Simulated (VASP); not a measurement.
Crystal: Si3Cl2.

```
Si Cl
1.0
     4.50207    0.00000    0.00000
    -2.25104    3.89891    0.00000
     0.00000    0.00000    5.52838
Si Cl
3 2
Direct
  0.00000 0.00000 0.74540
  0.00000 0.00000 0.25460
  0.66667 0.33333 0.00000
  0.66667 0.33333 0.50000
  0.33333 0.66667 0.00000
```

The cell was generated, and may not be a known phase.

- Program: VASP 6.6.1
- Task: relaxation of cell and atoms
- Functional: PBE
- Potentials or basis: VASP PAW PBE potentials, release 64 (Si, Cl)
- Cutoff: 500 eV
- k mesh: 4 × 4 × 3
- Occupations: gaussian, width 0.2 eV
- Spin: no spin polarisation

At the start: pressure 4.1 GPa; volume 19.41 Å³/atom.

Question: Where does the relaxation end?

Answer: Over 18 steps the energy falls by 156.1 meV/atom and the volume is 22.65 Å³/atom (+16.7 %); space group P-6m2 (No. 187, to 0.1 Å) before and after.

Step by step:
```
step  energy change (eV)  largest force (eV/Å)  pressure (GPa)  volume (Å³)
   1              0.0000                0.5829            4.11        97.04
   2             -0.2603                0.7966            0.52       104.12
   3             -0.3398                0.9068           -1.61       110.10
   4             -0.3445                0.9358           -2.02       111.52
   5             -0.5524                0.9304           -0.99       109.98
   6              0.9860               11.7452           12.93       104.51
   7             -0.5632                0.9930           -0.83       109.57
   8             -0.6710                1.2237            2.52       107.17
   9             -0.6864                0.3706            0.50       108.35
  10             -0.7036                0.0494            1.10       107.94
  11             -0.7048                0.2294            1.34       107.80
  12             -0.6948                1.5852            1.42       111.08
  13             -0.7200                0.7368            1.27       109.34
  14             -0.7616                0.2619           -0.52       113.67
  15             -0.7635                0.1436           -0.94       114.91
  16             -0.7771                0.1111           -0.49       114.31
  17             -0.7772                0.1068           -0.43       114.24
  18             -0.7803                0.0143           -0.26       113.24
```

Final structure:
```yaml
crystal:
  lattice:
    - [5.19697, 0.00000, 0.00000]
    - [-2.59848, 4.50071, 0.00000]
    - [0.00000, 0.00000, 4.84144]
  atoms:
    - { symbol: Si, position: [0.00000, 0.00000, 0.77356] }
    - { symbol: Si, position: [0.00000, 0.00000, 0.22644] }
    - { symbol: Si, position: [0.66667, 0.33333, 0.00000] }
    - { symbol: Cl, position: [0.66667, 0.33333, 0.50000] }
    - { symbol: Cl, position: [0.33333, 0.66667, 0.00000] }
```

Caveat: the k points lie up to 0.43 Å⁻¹ apart in the final cell, too coarse for converged energies and pressures of a metal; the volume moved by over 15 % at a fixed basis, so the end points are rough.

The PBE cell relaxation behind this (5 atoms in its input) needed 3.7 min of wall time on one MPI rank of Intel Xeon 8481C. Launch command: `mpirun -np 1 vasp_std > vasp.out`. The host was shared with other jobs.
